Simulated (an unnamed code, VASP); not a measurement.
BaSr3Ti4O12: VASP beside the unnamed code

```xyz
20
Lattice="3.9114 0.0000 0.0000 0.0000 3.9114 0.0000 0.0000 0.0000 15.6437" Properties=species:S:1:pos:R:3 pbc="T T T"
Ba    0.0000    0.0000    0.0000
Sr    0.0000    0.0000    3.9451
Sr    0.0000    0.0000    7.8219
Sr    0.0000    0.0000   11.6987
Ti    1.9557    1.9557    2.0081
Ti    1.9557    1.9557    5.8827
Ti    1.9557    1.9557    9.7610
Ti    1.9557    1.9557   13.6356
O     0.0000    1.9557    2.0328
O     0.0000    1.9557    5.8834
O     0.0000    1.9557    9.7603
O     0.0000    1.9557   13.6110
O     1.9557    1.9557    0.0000
O     1.9557    1.9557    3.9422
O     1.9557    1.9557    7.8219
O     1.9557    1.9557   11.7016
O     1.9557    0.0000    2.0328
O     1.9557    0.0000    5.8834
O     1.9557    0.0000    9.7603
O     1.9557    0.0000   13.6110
```

Alike in both runs: functional PBEsol; k mesh 8 × 8 × 2; occupations gaussian, width 0.02 eV; no spin polarisation.

The unnamed code relaxed the structure, and its values are those at the end. VASP's run is a single point on that final structure, the one shown.

|  | VASP | unnamed code |
| --- | --- | --- |
| version | VASP 6.6.1 | unnamed code |
| potentials or method | VASP PAW PBE potentials, release 64 (Ba_sv, Sr_sv, Ti_sv, O) | scalar-relativistic, plane waves, PAW |
| plane-wave cutoff (eV) | 520 | 420 |
| valence electrons in the cell | 160 | 160 |

|  | VASP | unnamed code | unnamed code less VASP |
| --- | --- | --- | --- |
| gap on the k mesh at the Fermi level (eV) | 1.79 | 1.83 | +0.038 |
| least direct gap on the mesh (eV) | 2.07 | 2.08 | +0.012 |
| pressure (GPa) | 1.0 | 0.0 | -1.00 |
| rms of the force components (eV/Å) | 0.013 | 0.000 | -0.0126 |

VASP's potentials were made for PBE, not for PBEsol.

Spin-orbit coupling is off throughout.

Run times:

|  | VASP | unnamed code |
| --- | --- | --- |
| wall time | not given | 216 s |
| run on | 1 core | 4 threads |
| processor | Intel Xeon 8259CL | Intel Xeon at 2.5 GHz (Skylake/Cascade Lake) |
| launch command | `mpirun -np 1 vasp_std > vasp.out` | `dft run input.yaml --threads 4 --pin off --max-ram 10240MiB --backend cpu --events-out ev --progress --plain --runs-dir out` |

Each time is that of a single run on a host shared with other jobs, which can slow it. The unnamed code's time covers its whole relaxation, of 8 steps. The unnamed code was a development build. These times show the scale of the cost.
